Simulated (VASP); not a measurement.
# SnO (P4/nmm) in VASP: further runs

SnO is run at these levels: PBEsol+D3(BJ); tasks: single point.

All numbers are computed with VASP 6.6.1; they aren't measurements. Logs are shortened: lines on timing, memory, paths and dates and some standing lists are left out, and cuts for length are marked.

### 1 The cell of the first run

Symmetry: P4/nmm, No. 129, tetragonal system. The conventional cell has a = 3.854 Å, b = 3.854 Å, c = 4.706 Å, α = 90.00°, β = 90.00°, γ = 90.00°. Within 2.9 Å of Sn (site symmetry 4mm) lie 4 O at 2.23 Å. O (site symmetry -4m2) has 4 Sn at 2.23 Å and 4 O at 2.73 Å within 2.9 Å.

### 2 Single point, PBEsol+D3(BJ)

INCAR reads:

```
SYSTEM = SnO
PREC = Accurate
ENCUT = 520
EDIFF = 1E-6
ISMEAR = 0
SIGMA = 0.15
LREAL = .False.
LASPH = .True.
NELM = 100
ALGO = Normal
ISIF = 2
LWAVE = .False.
LCHARG = .False.
GGA = PS
IVDW = 12
NBANDS = 28
```

KPOINTS reads:

```
Automatic mesh
0
Gamma
  14 14 12
  0 0 0
```

POSCAR reads:

```
SnO
1.0
    3.8540886645      0.0000000000      0.0000000000
    0.0000000000      3.8540886645      0.0000000000
    0.0000000000      0.0000000000      4.7061646161
Sn O
2 2
Direct
    0.0000000000      0.5000000000      0.2385000000
    0.5000000000      0.0000000000      0.7615000000
    0.0000000000      0.0000000000      0.0000000000
    0.5000000000      0.5000000000      0.0000000000
```

Potentials or basis: VASP PAW PBE potentials, release 64 (Sn_d, O).

Started as:

```bash
$ cat potpaw_PBE.64/Sn_d/POTCAR potpaw_PBE.64/O/POTCAR > POTCAR
$ mpirun -np 1 vasp_std > vasp.out
```

OUTCAR:

```text
SYSTEM = SnO
   PREC = Accurate
   ENCUT = 520
   EDIFF = 1E-6
   ISMEAR = 0
   LREAL = .False.
   LASPH = .True.
   NELM = 100
   ISIF = 2
   GGA = PS
   IVDW = 12
 IVDW          = 12

 ion  position               nearest neighbor table
   1  0.000  0.500  0.239-   3 2.23   4 2.23   3 2.23   4 2.23   2 3.53   2 3.53   2 3.53   2 3.53
                             2 3.67   2 3.67   2 3.67   2 3.67
   2  0.500  0.000  0.761-   3 2.23   4 2.23   4 2.23   3 2.23   1 3.53   1 3.53   1 3.53   1 3.53
                             1 3.67   1 3.67   1 3.67   1 3.67
   3  0.000  0.000  0.000-   1 2.23   2 2.23   1 2.23   2 2.23
   4  0.500  0.500  0.000-   1 2.23   2 2.23   2 2.23   1 2.23

  LATTYP: Found a simple tetragonal cell.
 ALAT       =     3.8540886645
 C/A-ratio  =     1.2210836402

  Lattice vectors:

 A1 = (   3.8540886645,   0.0000000000,   0.0000000000)
 A2 = (   0.0000000000,   3.8540886645,   0.0000000000)
 A3 = (   0.0000000000,   0.0000000000,   4.7061646161)

Analysis of symmetry for initial positions (statically):
=====================================================================
 Subroutine PRICEL returns:
 Original cell was already a primitive cell.

 Routine SETGRP: Setting up the symmetry group for a
 simple tetragonal supercell.

 Subroutine GETGRP returns: Found 16 space group operations
 (whereof  8 operations were pure point group operations)
 out of a pool of 16 trial point group operations.

The static configuration has the point symmetry D_2d.
 The point group associated with its full space group is D_4h.

Analysis of symmetry for dynamics (positions and initial velocities):
=====================================================================
 Subroutine PRICEL returns:
 Original cell was already a primitive cell.

 Routine SETGRP: Setting up the symmetry group for a
 simple tetragonal supercell.

 Subroutine GETGRP returns: Found 16 space group operations
 (whereof  8 operations were pure point group operations)
 out of a pool of 16 trial point group operations.

The dynamic configuration has the point symmetry D_2d.
 The point group associated with its full space group is D_4h.

 Subroutine INISYM returns: Found 16 space group operations
 (whereof  8 operations are pure point group operations),
 and found     1 'primitive' translations

----------------------------------------------------------------------------------------

                                     Primitive cell

  volume of cell :      69.9054

  direct lattice vectors                    reciprocal lattice vectors
     3.854088664  0.000000000  0.000000000     0.259464711  0.000000000  0.000000000
     0.000000000  3.854088664  0.000000000     0.000000000  0.259464711  0.000000000
     0.000000000  0.000000000  4.706164616     0.000000000  0.000000000  0.212487255

  length of vectors
     3.854088664  3.854088664  4.706164616     0.259464711  0.259464711  0.212487255

  position of ions in fractional coordinates (direct lattice)
     0.000000000  0.500000000  0.238500000
     0.500000000  0.000000000  0.761500000
     0.000000000  0.000000000  0.000000000
     0.500000000  0.500000000  0.000000000

  ion indices of the primitive-cell ions
   primitive index   ion index
                 1           1
                 2           2
                 3           3
                 4           4

----------------------------------------------------------------------------------------

 KPOINTS: Automatic mesh

Automatic generation of k-mesh.
 Grid dimensions read from file:
 generate k-points for:   14   14   12

 Generating k-lattice:

  Cartesian coordinates                     Fractional coordinates (reciprocal lattice)
     0.018533194  0.000000000  0.000000000     0.071428571  0.000000000  0.000000000
     0.000000000  0.018533194  0.000000000     0.000000000  0.071428571  0.000000000
     0.000000000  0.000000000  0.017707271     0.000000000  0.000000000  0.083333333

  Length of vectors
     0.018533194  0.018533194  0.017707271

  Shift w.r.t. Gamma in fractional coordinates (k-lattice)
     0.000000000  0.000000000  0.000000000

 Subroutine IBZKPT returns following result:
 ===========================================

 Found    252 irreducible k-points:

 Following reciprocal coordinates:
            Coordinates               Weight
  0.000000  0.000000  0.000000      1.000000
  0.071429  0.000000  0.000000      4.000000
  0.142857  0.000000  0.000000      4.000000
  0.214286  0.000000  0.000000      4.000000
  0.285714  0.000000  0.000000      4.000000
  0.357143  0.000000  0.000000      4.000000
[... 16 lines left out ...]
  0.285714  0.214286  0.000000      8.000000
  0.357143  0.214286  0.000000      8.000000
 [... further k-points ...]
   k-points           NKPTS =    252   k-points in BZ     NKDIM =    252   number of bands    NBANDS=     28
   number of dos      NEDOS =    301   number of ions     NIONS =      4
   total plane-waves  NPLWV =  32400
   dimension x,y,z NGX =    30 NGY =   30 NGZ =   36
   dimension x,y,z NGXF=    60 NGYF=   60 NGZF=   72
   ions per type =               2   2
   NGX,Y,Z   is equivalent  to a cutoff of  12.94, 12.94, 12.72 a.u.
   NGXF,Y,Z  is equivalent  to a cutoff of  25.88, 25.88, 25.43 a.u.
 SYSTEM =  SnO
   PREC   = accura    normal or accurate (medium, high low for compatibility)
   ISTART =      0    job   : 0-new  1-cont  2-samecut
   ICHARG =      2    charge: 1-file 2-atom 10-const
   ISPIN  =      1    spin polarized calculation?
   LNONCOLLINEAR =      F non collinear calculations
   LSORBIT =      F    spin-orbit coupling
   LASPH  =      T    aspherical Exc in radial PAW
   ENCUT  =  520.0 eV  38.22 Ry    6.18 a.u.   7.17  7.17  8.75*2*pi/ulx,y,z
   NELM   =    100;   NELMIN=  2; NELMDL= -5     # of ELM steps
   EDIFF  = 0.1E-05   stopping-criterion for ELM
   LREAL  =      F    real-space projection
   EDIFFG = 0.1E-04   stopping-criterion for IOM
   NSW    =      0    number of steps for IOM
   IBRION =     -1    ionic relax: 0-MD 1-quasi-New 2-CG
   NFREE  =      0    steps in history (QN), initial steepest desc. (CG)
   ISIF   =      2    stress and relaxation
   ISYM   =      2    0-nonsym 1-usesym 2-fastsym
   POTIM  = 0.5000    time-step for ionic-motion
   TEBEG  =    0.0;   TEEND  =   0.0 temperature during run
   PSTRESS=    0.0 pullay stress
   NELECT =      40.0000    total number of electrons
   NUPDOWN=      -1.0000    fix difference up-down
   EMIN   =  10.00;   EMAX   =-10.00  energy-range for DOS
   EFERMI =   0.00;   METHOD = LEGACY
   ISMEAR =     0;   SIGMA  =   0.15  broadening in eV -4-tet -1-fermi 0-gaus
   EFERMI_NEDOS =   21; number of points for ismear=-14 and -15
   IALGO  =     38    algorithm
   IMIX   =      4    mixing-type and parameters
     AMIX     =   0.40;   BMIX     =  1.00
     AMIX_MAG =   1.60;   BMIX_MAG =  1.00
  volume/ion in A,a.u.               =      17.48       117.94
  Fermi-wavevector in a.u.,A,eV,Ry     =   1.359121  2.568365 25.132801  1.847209
  Thomas-Fermi vector in A             =   2.485896
   LORBIT       =      0    0 simple, 1 ext, 2 COOP (PROOUT), +10 PAW based schemes
   GGA     = PS    functional components
   LHFCALC =     F    Hartree Fock is set to
   AEXX    =    0.0000 exact exchange contribution
   IVDW    =    12    specifies the selected vdW correction
   LEPSILON=     F    determine dielectric tensor
   LRPA    =     F    only Hartree local field effects (RPA)
 non-spin polarized calculation
 Gauss-broadening in eV      SIGMA  =   0.15
  energy-cutoff  :      520.00
  volume of cell :       69.91
 maximum number of plane-waves:      1912
 NGX is ok and might be reduce to    30

 number of electron      39.9999999 magnetization

 Free energy of the ion-electron system (eV)
  ---------------------------------------------------
  ext. energy  EPLUGINS =         0.00000000
  ---------------------------------------------------
  free energy    TOTEN  =       -24.19973125 eV

  energy without entropy =      -24.19917236  energy(sigma->0) =      -24.19945181

 E-fermi :   7.0579     XC(G=0): -10.5082

 val. band max:        6.8728345476   @ k =   0.1429   0.0714   0.0000
 cond. band min:       7.0585236049   @ k =   0.5000   0.5000   0.0000
 fundamental gap:      0.1856890573
 Fermi energy:         7.0578907268

 k-point     1 :       0.0000    0.0000    0.0000
  band No.  band energies     occupation
      1     -14.8882      2.00000
      2     -14.4478      2.00000
      3     -14.4478      2.00000
      4     -14.4234      2.00000
      5     -14.3969      2.00000
      6     -14.3940      2.00000
[... 20 lines left out ...]
     27      13.7314      0.00000
     28      14.0659      0.00000

 k-point     2 :       0.0714    0.0000    0.0000
  band No.  band energies     occupation
      1     -14.8850      2.00000
      2     -14.4464      2.00000
      3     -14.4464      2.00000
      4     -14.4228      2.00000
      5     -14.3950      2.00000
      6     -14.3943      2.00000
[... 20 lines left out ...]
     27      13.8218      0.00000
     28      14.4814      0.00000

 k-point     3 :       0.1429    0.0000    0.0000
  band No.  band energies     occupation
      1     -14.8760      2.00000
      2     -14.4424      2.00000
      3     -14.4421      2.00000
      4     -14.4378      2.00000
      5     -14.3984      2.00000
      6     -14.3953      2.00000
[... 20 lines left out ...]
     27      13.9218      0.00000
     28      15.4644      0.00000

 k-point     4 :       0.2143    0.0000    0.0000
  band No.  band energies     occupation
      1     -14.8614      2.00000
      2     -14.4985      2.00000
      3     -14.4362      2.00000
      4     -14.4353      2.00000
      5     -14.3979      2.00000
      6     -14.3966      2.00000
[... 578 lines left out ...]
     27      15.3713      0.00000
     28      15.6411      0.00000

 k-point    23 :       0.2857    0.2143    0.0000
  band No.  band energies     occupation
      1     -14.8345      2.00000
      2     -14.6407      2.00000
      3     -14.4367      2.00000
      4     -14.4000      2.00000
      5     -14.3972      2.00000
      6     -14.3951      2.00000
[... 20 lines left out ...]
     27      14.7684      0.00000
     28      15.7019      0.00000

 k-point    24 :       0.3571    0.2143    0.0000
  band No.  band energies     occupation
      1     -14.8194      2.00000
      2     -14.6911      2.00000
      3     -14.4266      2.00000
      4     -14.4001      2.00000
      5     -14.3952      2.00000
      6     -14.3940      2.00000
[... 20 lines left out ...]
     27      14.5991      0.00000
     28      15.5454      0.00000

 [... further k-points ...]

------------------------ aborting loop because EDIFF is reached ----------------------------------------

 Edisp (eV)   -0.86347

 E8    (eV) :    -0.5711

  FORCE on cell =-STRESS in cart. coord.  units (eV):
  Direction    XX          YY          ZZ          XY          YZ          ZX
  --------------------------------------------------------------------------------------
  -------------------------------------------------------------------------------------
  Total      -1.45173    -1.45173    -0.38694     0.00000    -0.00000     0.00000
  in kB     -33.27259   -33.27259    -8.86839     0.00000    -0.00000     0.00000
  external pressure =      -25.14 kB  Pullay stress =        0.00 kB

 VOLUME and BASIS-vectors are now :
 -----------------------------------------------------------------------------
  energy-cutoff  :      520.00
  volume of cell :       69.91
      direct lattice vectors                 reciprocal lattice vectors
     3.854088664  0.000000000  0.000000000     0.259464711  0.000000000  0.000000000
     0.000000000  3.854088664  0.000000000     0.000000000  0.259464711  0.000000000
     0.000000000  0.000000000  4.706164616     0.000000000  0.000000000  0.212487255

 POSITION                                       TOTAL-FORCE (eV/Angst)
 -----------------------------------------------------------------------------------
      0.00000      1.92704      1.12242         0.000000     -0.000000      0.308765
      1.92704      0.00000      3.58374         0.000000     -0.000000     -0.308765
      0.00000      0.00000      0.00000         0.000000     -0.000000      0.000000
      1.92704      1.92704      0.00000         0.000000      0.000000      0.000000
 -----------------------------------------------------------------------------------
    total drift:                                0.000000      0.000000     -0.000000

  FREE ENERGIE OF THE ION-ELECTRON SYSTEM (eV)
  ---------------------------------------------------
  free  energy   TOTEN  =       -25.0632030747 eV

  energy  without entropy=      -25.0626441874  energy(sigma->0) =      -25.06292363
```

Run time: 11 min. Hardware: 1 thread of Intel Xeon 8259CL, shared host; peak memory 0.48 GiB.

What came out:

```
Free energy                : -25.0632 eV
Pressure                   : -2.5 GPa
Largest force              : 0.309 eV/Å
Band gap on the k mesh     : 0.19 eV (least direct gap 1.83 eV)
Dispersion energy per atom : -0.216 eV
```

Forces in eV/Å, atoms in the order of the input:
```
Sn   0.000  0.000  0.309
Sn   0.000  0.000 -0.309
O    0.000  0.000  0.000
O    0.000  0.000  0.000
```

Stress tensor (GPa, compression positive):
```
-3.33  0.00  0.00
 0.00 -3.33  0.00
 0.00  0.00 -0.89
```

Caveat: semilocal functionals underestimate gaps, and a narrow one can read as zero; the PAW data sets were made with another functional, which shifts forces and pressure a little; spin-orbit coupling is left out, which moves the levels of the heavy elements. A k mesh can miss the band edges.

(Continued in part 2 of 2.)
